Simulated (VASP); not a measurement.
# BiC (P-6m2) in VASP: further runs, part 2 of 2

VASP 6.6.1. Earlier steps stand in the parts before.

### Step 3. Single point, PBE

File INCAR:

```
ALGO     = Normal         # electronic algorithm
EDIFF    = 1E-6           # SCF threshold, eV
ENCUT    = 600            # plane-wave cutoff, eV
GGA      = PE             # functional
GGA_COMPAT= False        
ISIF     = 2              # what is computed and relaxed
ISMEAR   = 0              # smearing method
LASPH    = True           # aspherical terms in the spheres
LCHARG   = True           # write CHGCAR
LELF     = True           # ELF
LREAL    = False          # projectors in reciprocal space
LVHAR    = True         
LWAVE    = False          # write WAVECAR
NBANDS   = 48             # bands
NELM     = 120            # most SCF steps
PREC     = Accurate       # precision mode
SIGMA    = 0.1            # smearing width, eV
```

File KPOINTS:

```
k-points
0
Gamma
  8 6 6
```

File POSCAR:

```
BiC
1.0
    0.0000000000      0.0000000000      3.2761710822
    7.0732692552      0.0000000001      0.0000000000
   -3.5366346277      6.1256308628      0.0000000000
Bi C
4 4
Direct
    1.0000000000      0.5000000000      0.5000000000
    0.0000000000      0.5000000000      1.0000000000
    1.0000000000      0.0000000000      0.5000000000
    0.0000000000      0.0000000000      0.0000000000
    0.5000000000      0.3333333333      0.1666666667
    0.5000000000      0.3333333333      0.6666666667
    0.5000000000      0.8333333333      0.1666666667
    0.5000000000      0.8333333333      0.6666666667
```

Potentials or basis: VASP PAW PBE potentials, release 64 (Bi_d, C).

The run is started by

```
$ cat potpaw_PBE.64/Bi_d/POTCAR potpaw_PBE.64/C/POTCAR > POTCAR
$ mpirun -np 1 vasp_std > vasp.out
```

OUTCAR:

```text
EDIFF = 1E-6
   ENCUT = 600
   GGA = PE
   ISIF = 2
   ISMEAR = 0
   LASPH = True
   LREAL = False
   NELM = 120
   PREC = Accurate

 ion  position               nearest neighbor table
   1  0.000  0.500  0.500-   8 2.62   8 2.62   5 2.62   5 2.62   6 2.62   6 2.62   3 3.54   3 3.54
                             4 3.54   4 3.54   2 3.54   2 3.54
   2  0.000  0.500  0.000-   7 2.62   7 2.62   6 2.62   6 2.62   5 2.62   5 2.62   4 3.54   4 3.54
                             3 3.54   3 3.54   1 3.54   1 3.54
   3  0.000  0.000  0.500-   6 2.62   6 2.62   7 2.62   7 2.62   8 2.62   8 2.62   1 3.54   1 3.54
                             2 3.54   2 3.54   4 3.54   4 3.54
   4  0.000  0.000  0.000-   5 2.62   5 2.62   8 2.62   8 2.62   7 2.62   7 2.62   2 3.54   2 3.54
                             1 3.54   1 3.54   3 3.54   3 3.54
   5  0.500  0.333  0.167-   4 2.62   4 2.62   1 2.62   1 2.62   2 2.62   2 2.62
   6  0.500  0.333  0.667-   3 2.62   3 2.62   2 2.62   2 2.62   1 2.62   1 2.62
   7  0.500  0.833  0.167-   2 2.62   2 2.62   3 2.62   3 2.62   4 2.62   4 2.62
   8  0.500  0.833  0.667-   1 2.62   1 2.62   4 2.62   4 2.62   3 2.62   3 2.62
[... 7 lines left out ...]
 A1 = (   7.0732692552,   0.0000000001,   0.0000000000)
 A2 = (  -3.5366346277,   6.1256308628,   0.0000000000)
 A3 = (   0.0000000000,   0.0000000000,   3.2761710822)

Analysis of symmetry for initial positions (statically):
=====================================================================
 Subroutine PRICEL returns following result:

  LATTYP: Found a hexagonal cell.
 ALAT       =     3.5366346276
 C/A-ratio  =     0.9263527130

  Lattice vectors:

 A1 = (   3.5366346276,   0.0000000000,   0.0000000000)
 A2 = (  -1.7683173138,   3.0628154314,   0.0000000000)
 A3 = (   0.0000000000,   0.0000000000,   3.2761710822)

   4 primitive cells build up your supercell.

 Routine SETGRP: Setting up the symmetry group for a
 hexagonal supercell.

 Subroutine GETGRP returns: Found 12 space group operations
 (whereof 12 operations were pure point group operations)
 out of a pool of 24 trial point group operations.
[... 147 lines left out ...]
  volume/ion in A,a.u.               =      17.74       119.74
  Fermi-wavevector in a.u.,A,eV,Ry     =   1.329332  2.512073 24.043180  1.767124
  Thomas-Fermi vector in A             =   2.458502
   LORBIT       =      0    0 simple, 1 ext, 2 COOP (PROOUT), +10 PAW based schemes
   GGA     = PE    functional components
   LHFCALC =     F    Hartree Fock is set to
   AEXX    =    0.0000 exact exchange contribution
   IVDW    =     0    specifies the selected vdW correction
   LEPSILON=     F    determine dielectric tensor
   LRPA    =     F    only Hartree local field effects (RPA)
 non-spin polarized calculation
 Gauss-broadening in eV      SIGMA  =   0.10
  energy-cutoff  :      600.00
  volume of cell :      141.95
 maximum number of plane-waves:      4759
 NGX is ok and might be reduce to    28

 number of electron      76.0000017 magnetization

 Free energy of the ion-electron system (eV)
  ---------------------------------------------------
  ext. energy  EPLUGINS =         0.00000000
  ---------------------------------------------------
  free energy    TOTEN  =       -37.13992687 eV

  energy without entropy =      -37.11728485  energy(sigma->0) =      -37.12860586

 E-fermi :   8.3136     XC(G=0): -11.0779

 val. band max:        8.2908212145   @ k =   0.5000   0.3333   0.0000
 cond. band min:       8.3319444532   @ k =   0.0000   0.3333   0.3333
 fundamental gap:      0.0411232387
 Fermi energy:         8.3135630428

 k-point     1 :       0.0000    0.0000    0.0000
  band No.  band energies     occupation
      1     -14.7815      2.00000
      2     -14.7502      2.00000
      3     -14.7502      2.00000
      4     -14.7502      2.00000
      5     -14.6551      2.00000
      6     -14.6551      2.00000
[... 1213 lines left out ...]
     47      12.2485      0.00000
     48      12.7809      0.00000

 [... further k-points ...]
[... 5 lines left out ...]
  --------------------------------------------------------------------------------------
  -------------------------------------------------------------------------------------
  Total        0.2284951      0.2284951     -0.1301525     -0.0000000      0.0000000      0.0000000
  in kB        2.5789917      2.5789917     -1.4690125     -0.0000000      0.0000000      0.0000000
  external PRESSURE =       1.2296570 kB  Pullay stress =       0.0000000 kB

 VOLUME and BASIS-vectors are now :
 -----------------------------------------------------------------------------
  energy-cutoff  :      600.00
  volume of cell :      141.95
      direct lattice vectors                 reciprocal lattice vectors
     0.000000000  0.000000000  3.276171082     0.000000000  0.000000000  0.305234365
     7.073269255  0.000000000  0.000000000     0.141377341  0.081624246  0.000000000
    -3.536634628  6.125630863  0.000000000    -0.000000000  0.163248492  0.000000000

 POSITION                                       TOTAL-FORCE (eV/Angst)
 -----------------------------------------------------------------------------------
      1.76832      3.06282      0.00000         0.000000     -0.000000     -0.000000
      3.53663      0.00000      0.00000         0.000000     -0.000000      0.000000
     -1.76832      3.06282      0.00000         0.000000     -0.000000     -0.000000
      0.00000      0.00000      0.00000         0.000000     -0.000000      0.000000
      1.76832      1.02094      1.63809        -0.000000     -0.000000     -0.000000
     -0.00000      4.08375      1.63809        -0.000000      0.000000     -0.000000
      5.30495      1.02094      1.63809        -0.000000      0.000000     -0.000000
      3.53663      4.08375      1.63809         0.000000      0.000000     -0.000000
 -----------------------------------------------------------------------------------
    total drift:                                0.000000     -0.000000     -0.000000

  FREE ENERGIE OF THE ION-ELECTRON SYSTEM (eV)
  ---------------------------------------------------
  free  energy   TOTEN  =       -37.1399268662 eV

  energy  without entropy=      -37.1172848530  energy(sigma->0) =      -37.12860586
```

OSZICAR:

```text
N       E                     dE             d eps       ncg     rms          rms(c)
DAV:   1     0.973763742355E+03    0.97376E+03   -0.40544E+04  3368   0.215E+03
DAV:   2     0.100816738590E+03   -0.87295E+03   -0.85046E+03  3368   0.608E+02
DAV:   3    -0.317450384989E+02   -0.13256E+03   -0.12724E+03  4016   0.221E+02
DAV:   4    -0.409621764470E+02   -0.92171E+01   -0.90375E+01  4112   0.534E+01
DAV:   5    -0.413984837695E+02   -0.43631E+00   -0.43563E+00  5024   0.114E+01    0.102E+01
DAV:   6    -0.371112798395E+02    0.42872E+01   -0.18663E+01  4664   0.185E+01    0.287E+00
DAV:   7    -0.371626263992E+02   -0.51347E-01   -0.21996E+00  3848   0.576E+00    0.200E+00
DAV:   8    -0.371760044846E+02   -0.13378E-01   -0.58553E-01  4416   0.350E+00    0.973E-01
DAV:   9    -0.371391219074E+02    0.36883E-01   -0.11161E-01  4344   0.147E+00    0.264E-01
DAV:  10    -0.371399078439E+02   -0.78594E-03   -0.13935E-02  4424   0.461E-01    0.760E-02
DAV:  11    -0.371399307047E+02   -0.22861E-04   -0.10127E-03  4936   0.144E-01    0.154E-02
DAV:  12    -0.371399318551E+02   -0.11504E-05   -0.64343E-05  3960   0.472E-02    0.121E-02
DAV:  13    -0.371399292613E+02    0.25938E-05   -0.41148E-06  3368   0.164E-02    0.727E-03
DAV:  14    -0.371399277278E+02    0.15335E-05   -0.17225E-06  2872   0.529E-03    0.318E-03
DAV:  15    -0.371399268662E+02    0.86157E-06   -0.52342E-07  2384   0.372E-03
   1 F= -.37139927E+02 E0= -.37128606E+02  d E =-.226420E-01
```

stdout:

```text
POSCAR found type information on POSCAR BiC
 POSCAR found :  2 types and       8 ions
 scaLAPACK will be used
 LDA part: xc-table for (Slater+PW92), standard interpolation
 POSCAR, INCAR and KPOINTS ok, starting setup
 FFT: planning ... GRIDC
 FFT: planning ... GRID_SOFT
 FFT: planning ... GRID
 WAVECAR not read
 entering main loop
```

Run time: 8.6 min. Hardware: 1 thread of Intel Xeon 8259CL, shared host; peak memory 0.42 GiB.

Results:

```
Free energy            : -37.1399 eV
Pressure               : 0.1 GPa
Band gap on the k mesh : zero (bands 38 and 39 overlap by 1.83 eV)
```

Stress tensor (GPa, compression positive):
```
 0.26  0.00  0.00
 0.00  0.26  0.00
 0.00  0.00 -0.15
```

Caveat: spin-orbit coupling is left out, which moves the levels of the heavy elements.

The gap in the log of VASP goes by the Fermi energy; the results here count the filled bands.